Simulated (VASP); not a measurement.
# WC in VASP: settings compared, part 3 of 3

VASP 6.6.1. Earlier steps stand in the parts before.

### 5 Single point, r2SCAN

File POSCAR:

```
WC
1.0
    0.0000000000      2.3021091000      2.3021091000
    2.3021091000      0.0000000000      2.3021091000
    2.3021091000      2.3021091000      0.0000000000
W C
1 1
Direct
   -0.0200050000     -0.0053940000      0.0089470000
    0.7474570000      0.7627780000      0.7477320000
```

File INCAR.step1:

```
ALGO = Normal ; EDIFF = 1E-5
ENCUT = 1430 ; GGA = PE
GGA_COMPAT = F ; ISMEAR = 0
LASPH = T ; LCHARG = F
LREAL = F ; LWAVE = T
NBANDS = 16 ; NELM = 120
PREC = Accurate ; SIGMA = 0.01
```

File INCAR.step2:

```
ALGO = Normal ; EDIFF = 1E-6
ENCUT = 1430 ; GGA_COMPAT = F
ISIF = 2 ; ISMEAR = 0
ISTART = 1 ; LASPH = T
LCHARG = F ; LMIXTAU = T
LREAL = F ; LWAVE = F
METAGGA = R2SCAN ; NBANDS = 16
NELM = 120 ; PREC = Accurate
SIGMA = 0.01
```

File KPOINTS:

```
k-points
0
Gamma
  7 7 7
```

Potentials or basis: VASP PAW PBE potentials, release 64 (W_sv, C_h).

Launch:

```
cat potpaw_PBE.64/W_sv/POTCAR potpaw_PBE.64/C_h/POTCAR > POTCAR
cp INCAR.step1 INCAR
mpirun -np 1 vasp_std > vasp.out
cp INCAR.step2 INCAR
mpirun -np 1 vasp_std > vasp.out
```

OUTCAR:

```text
EDIFF = 1E-6
   ENCUT = 1430
   ISIF = 2
   ISMEAR = 0
   ISTART = 1
   LASPH = T
   LREAL = F
   METAGGA = R2SCAN
   NELM = 120
   PREC = Accurate

 ion  position               nearest neighbor table
   1  0.980  0.995  0.009-   2 1.93   2 1.97   2 2.04   2 2.04
   2  0.747  0.763  0.748-   1 1.93   1 1.97   1 2.04   1 2.04

  LATTYP: Found a face centered cubic cell.
 ALAT       =     4.6042182000

  Lattice vectors:

 A1 = (   0.0000000000,   2.3021091000,   2.3021091000)
 A2 = (   2.3021091000,   0.0000000000,   2.3021091000)
 A3 = (   2.3021091000,   2.3021091000,   0.0000000000)

Analysis of symmetry for initial positions (statically):
=====================================================================
 Subroutine PRICEL returns:
 Original cell was already a primitive cell.

 Routine SETGRP: Setting up the symmetry group for a
 face centered cubic supercell.

 Subroutine GETGRP returns: Found  1 space group operations
 (whereof  1 operations were pure point group operations)
 out of a pool of 48 trial point group operations.

The static configuration has the point symmetry C_1 .

Analysis of symmetry for dynamics (positions and initial velocities):
=====================================================================
 Subroutine PRICEL returns:
 Original cell was already a primitive cell.

 Routine SETGRP: Setting up the symmetry group for a
 face centered cubic supercell.

 Subroutine GETGRP returns: Found  1 space group operations
 (whereof  1 operations were pure point group operations)
 out of a pool of 48 trial point group operations.

The dynamic configuration has the point symmetry C_1 .

 Subroutine INISYM returns: Found  1 space group operations
 (whereof  1 operations are pure point group operations),
 and found     1 'primitive' translations

----------------------------------------------------------------------------------------

                                     Primitive cell

  volume of cell :      24.4010

  direct lattice vectors                    reciprocal lattice vectors
     0.000000000  2.302109100  2.302109100    -0.217192139  0.217192139  0.217192139
     2.302109100  0.000000000  2.302109100     0.217192139 -0.217192139  0.217192139
     2.302109100  2.302109100  0.000000000     0.217192139  0.217192139 -0.217192139

  length of vectors
     3.255673911  3.255673911  3.255673911     0.376187820  0.376187820  0.376187820

  position of ions in fractional coordinates (direct lattice)
     0.979995000  0.994606000  0.008947000
     0.747457000  0.762778000  0.747732000

  ion indices of the primitive-cell ions
   primitive index   ion index
                 1           1
                 2           2

----------------------------------------------------------------------------------------

 KPOINTS: k-points

Automatic generation of k-mesh.
 Grid dimensions read from file:
 generate k-points for:    7    7    7

 Generating k-lattice:

  Cartesian coordinates                     Fractional coordinates (reciprocal lattice)
    -0.031027448  0.031027448  0.031027448     0.142857143  0.000000000  0.000000000
     0.031027448 -0.031027448  0.031027448     0.000000000  0.142857143  0.000000000
     0.031027448  0.031027448 -0.031027448     0.000000000  0.000000000  0.142857143

  Length of vectors
     0.053741117  0.053741117  0.053741117

  Shift w.r.t. Gamma in fractional coordinates (k-lattice)
     0.000000000  0.000000000  0.000000000

 Subroutine IBZKPT returns following result:
 ===========================================

 Found    172 irreducible k-points:

 Following reciprocal coordinates:
            Coordinates               Weight
  0.000000  0.000000  0.000000      1.000000
  0.142857  0.000000  0.000000      2.000000
  0.000000  0.142857  0.000000      2.000000
  0.000000  0.000000  0.142857      2.000000
  0.142857  0.142857  0.142857      2.000000
  0.285714  0.000000  0.000000      2.000000
[... 16 lines left out ...]
  0.142857 -0.142857 -0.142857      2.000000
  0.285714  0.285714  0.142857      2.000000
 [... further k-points ...]
   k-points           NKPTS =    172   k-points in BZ     NKDIM =    172   number of bands    NBANDS=     16
   number of dos      NEDOS =    301   number of ions     NIONS =      2
   total plane-waves  NPLWV =  64000
   dimension x,y,z NGX =    40 NGY =   40 NGZ =   40
   dimension x,y,z NGXF=    80 NGYF=   80 NGZF=   80
   ions per type =               1   1
   NGX,Y,Z   is equivalent  to a cutoff of  20.43, 20.43, 20.43 a.u.
   NGXF,Y,Z  is equivalent  to a cutoff of  40.85, 40.85, 40.85 a.u.
 SYSTEM =  unknown system
   PREC   = accura    normal or accurate (medium, high low for compatibility)
   ISTART =      1    job   : 0-new  1-cont  2-samecut
   ICHARG =      0    charge: 1-file 2-atom 10-const
   ISPIN  =      1    spin polarized calculation?
   LNONCOLLINEAR =      F non collinear calculations
   LSORBIT =      F    spin-orbit coupling
   LASPH  =      T    aspherical Exc in radial PAW
   ENCUT  = 1430.0 eV 105.10 Ry   10.25 a.u.  10.04 10.04 10.04*2*pi/ulx,y,z
   NELM   =    120;   NELMIN=  2; NELMDL=  0     # of ELM steps
   EDIFF  = 0.1E-05   stopping-criterion for ELM
   LREAL  =      F    real-space projection
   EDIFFG = 0.1E-04   stopping-criterion for IOM
   NSW    =      0    number of steps for IOM
   IBRION =     -1    ionic relax: 0-MD 1-quasi-New 2-CG
   NFREE  =      0    steps in history (QN), initial steepest desc. (CG)
   ISIF   =      2    stress and relaxation
   ISYM   =      2    0-nonsym 1-usesym 2-fastsym
   POTIM  = 0.5000    time-step for ionic-motion
   TEBEG  =    0.0;   TEEND  =   0.0 temperature during run
   PSTRESS=    0.0 pullay stress
   NELECT =      18.0000    total number of electrons
   NUPDOWN=      -1.0000    fix difference up-down
   EMIN   =  10.00;   EMAX   =-10.00  energy-range for DOS
   EFERMI =   0.00;   METHOD = LEGACY
   ISMEAR =     0;   SIGMA  =   0.01  broadening in eV -4-tet -1-fermi 0-gaus
   EFERMI_NEDOS =   21; number of points for ismear=-14 and -15
   IALGO  =     38    algorithm
   IMIX   =      4    mixing-type and parameters
     AMIX     =   0.40;   BMIX     =  1.00
     AMIX_MAG =   1.60;   BMIX_MAG =  1.00
  volume/ion in A,a.u.               =      12.20        82.33
  Fermi-wavevector in a.u.,A,eV,Ry     =   1.479210  2.795301 29.770385  2.188062
  Thomas-Fermi vector in A             =   2.593396
   LORBIT       =      0    0 simple, 1 ext, 2 COOP (PROOUT), +10 PAW based schemes
   METAGGA = R2SCAN    functional components
   LHFCALC =     F    Hartree Fock is set to
   AEXX    =    0.0000 exact exchange contribution
   IVDW    =     0    specifies the selected vdW correction
   LEPSILON=     F    determine dielectric tensor
   LRPA    =     F    only Hartree local field effects (RPA)
 non-spin polarized calculation
 Gauss-broadening in eV      SIGMA  =   0.01
  energy-cutoff  :     1430.00
  volume of cell :       24.40
 maximum number of plane-waves:      3010
   NGX = 21   NGY = 21   NGZ = 21

 number of electron      18.0000000 magnetization

 Free energy of the ion-electron system (eV)
  ---------------------------------------------------
  ext. energy  EPLUGINS =         0.00000000
  ---------------------------------------------------
  free energy    TOTEN  =       -60.15732541 eV

  energy without entropy =      -60.15727485  energy(sigma->0) =      -60.15730013

 E-fermi :   9.9034     XC(G=0): -13.6255

 val. band max:        9.8625832025   @ k =   0.0000   0.0000   0.2857
 cond. band min:       9.9063274279   @ k =   0.1429   0.0000  -0.4286
 fundamental gap:      0.0437442255
 Fermi energy:         9.9034155785

 k-point     1 :       0.0000    0.0000    0.0000
  band No.  band energies     occupation
      1     -66.7679      2.00000
      2     -30.3036      2.00000
      3     -30.2704      2.00000
      4     -30.2160      2.00000
      5      -5.0808      2.00000
      6       3.3653      2.00000
[... 8 lines left out ...]
     15      24.9421      0.00000
     16      25.4911      0.00000
[... 419 lines left out ...]
 k-point    24 :       0.2857    0.2857    0.1429
  band No.  band energies     occupation
      1     -66.7544      2.00000
      2     -30.5089      2.00000
      3     -30.3377      2.00000
      4     -30.2768      2.00000
      5      -3.7394      2.00000
      6       2.6548      2.00000
[... 8 lines left out ...]
     15      21.0139      0.00000
     16      24.6390      0.00000

 [... further k-points ...]

------------------------ aborting loop because EDIFF is reached ----------------------------------------

  FORCE on cell =-STRESS in cart. coord.  units (eV):
  Direction    XX          YY          ZZ          XY          YZ          ZX
  --------------------------------------------------------------------------------------
  -------------------------------------------------------------------------------------
  Total        2.6966335      2.6855121      2.4120868      1.7802413      0.3902114      0.3513332
  in kB      177.0617703    176.3315399    158.3783494    116.8911805     25.6213964     23.0686424
  external PRESSURE =     170.5905532 kB  Pullay stress =       0.0000000 kB

 VOLUME and BASIS-vectors are now :
 -----------------------------------------------------------------------------
  energy-cutoff  :     1430.00
  volume of cell :       24.40
      direct lattice vectors                 reciprocal lattice vectors
     0.000000000  2.302109100  2.302109100    -0.217192139  0.217192139  0.217192139
     2.302109100  0.000000000  2.302109100     0.217192139 -0.217192139  0.217192139
     2.302109100  2.302109100  0.000000000     0.217192139  0.217192139 -0.217192139

 POSITION                                       TOTAL-FORCE (eV/Angst)
 -----------------------------------------------------------------------------------
      2.31029      2.27665      4.54575         0.318520      0.296934      1.486064
      3.47736      3.44209      3.47673        -0.318520     -0.296934     -1.486064
 -----------------------------------------------------------------------------------
    total drift:                               -0.000034     -0.000024     -0.000036

  FREE ENERGIE OF THE ION-ELECTRON SYSTEM (eV)
  ---------------------------------------------------
  free  energy   TOTEN  =       -60.1573254075 eV

  energy  without entropy=      -60.1572748524  energy(sigma->0) =      -60.15730013
```

OUTCAR.step1:

```text
EDIFF = 1E-5
   ENCUT = 1430
   GGA = PE
   ISMEAR = 0
   LASPH = T
[... 676 lines left out ...]
 -----------------------------------------------------------------------------------
      2.31029      2.27665      4.54575         0.303832      0.276854      1.505596
      3.47736      3.44209      3.47673        -0.303832     -0.276854     -1.505596
 -----------------------------------------------------------------------------------
    total drift:                                0.000359      0.000321      0.001662

  FREE ENERGIE OF THE ION-ELECTRON SYSTEM (eV)
  ---------------------------------------------------
  free  energy   TOTEN  =       -20.9538203010 eV

  energy  without entropy=      -20.9537708746  energy(sigma->0) =      -20.95379559
```

OSZICAR.step1:

```text
N       E                     dE             d eps       ncg     rms          rms(c)
DAV:   1     0.185298063382E+03    0.18530E+03   -0.16827E+04  5504   0.254E+03
DAV:   2    -0.170830913635E+02   -0.20238E+03   -0.19464E+03  6720   0.517E+02
DAV:   3    -0.246304740317E+02   -0.75474E+01   -0.74424E+01  6128   0.817E+01
DAV:   4    -0.247046095258E+02   -0.74135E-01   -0.74115E-01  7056   0.913E+00
DAV:   5    -0.247051942712E+02   -0.58475E-03   -0.58474E-03  6328   0.841E-01    0.338E+01
DAV:   6    -0.209783937205E+02    0.37268E+01   -0.75984E+00  7664   0.275E+01    0.819E+00
DAV:   7    -0.209710520725E+02    0.73416E-02   -0.42065E-01  5528   0.550E+00    0.571E+00
DAV:   8    -0.209569325009E+02    0.14120E-01   -0.44396E-02  6744   0.198E+00    0.110E+00
DAV:   9    -0.209537498853E+02    0.31826E-02   -0.45738E-03  6272   0.639E-01    0.924E-02
DAV:  10    -0.209538171053E+02   -0.67220E-04   -0.57227E-04  6400   0.202E-01    0.655E-02
DAV:  11    -0.209538203010E+02   -0.31958E-05   -0.16731E-05  6208   0.349E-02
   1 F= -.20953820E+02 E0= -.20953796E+02  d E =-.494264E-04
```

Wall time 12 min (1 thread of Intel Xeon Platinum 8488C (Sapphire Rapids), shared host); peak memory 0.5 GiB.

Results:

```yaml
Free_energy: -60.1573 eV
Pressure: 17.1 GPa
Largest_force: 1.549 eV/Å
Band_gap_on_the_k_mesh: zero (bands 9 and 10 overlap by 0.97 eV)
```

Forces in eV/Å, atoms in the order of the input:
```
W    0.319  0.297  1.486
C   -0.319 -0.297 -1.486
```

Caveat: the cell stands under pressure; the PAW data sets were made with another functional, which shifts forces and pressure a little; spin-orbit coupling is left out, which moves the levels of the heavy elements.

### 6 Summary

```csv
level,potentials or basis,cell,k mesh,cutoff (eV),smearing,grid for exact exchange (PRECFOCK),share of exact exchange,screening parameter,gap on the mesh (eV),pressure (GPa)
PBE-based screened hybrid with 25 % exact exchange,"VASP PAW PBE potentials, release 64 (W_sv, C)","a = 3.256 Å, angles 60.0°, 2 atoms, atomic positions A",5 × 5 × 5,520,fermi-dirac 0.05 eV,Normal,0.25,0.3 1/Å,none,12.3
PBEsol-based screened hybrid with 25 % exact exchange,"VASP PAW PBE potentials, release 64 (W_sv, C)","a = 3.280 Å, angles 60.0°, 2 atoms, atomic positions A",5 × 5 × 5,520,fermi-dirac 0.05 eV,Normal,0.25,0.207 1/Å,none,0.4
PBE-based screened hybrid with 25 % exact exchange,"VASP PAW PBE potentials, release 64 (W_sv, C)","a = 3.298 Å, angles 60.0°, 2 atoms, atomic positions A",5 × 5 × 5,520,fermi-dirac 0.05 eV,Normal,0.25,0.3 1/Å,none,0.3
r2SCAN,"VASP PAW PBE potentials, release 64 (W_sv, C_h)","a = 3.256 Å, angles 60.0°, 2 atoms, atomic positions B",7 × 7 × 7,1430,gaussian 0.01 eV,-,-,-,none,17.1
```

Alike in all rows: task single point; no spin polarisation.

Caveats: some runs use coarse meshes; the PAW data sets were made with another functional, which shifts forces and pressure a little; spin-orbit coupling is left out, which moves the levels of the heavy elements; the cell stands under pressure (at least some runs).

Total energies depend on the potentials used, so only differences within one code and one set of settings carry meaning.

The gap in the log of VASP goes by the Fermi energy; the results here count the filled bands.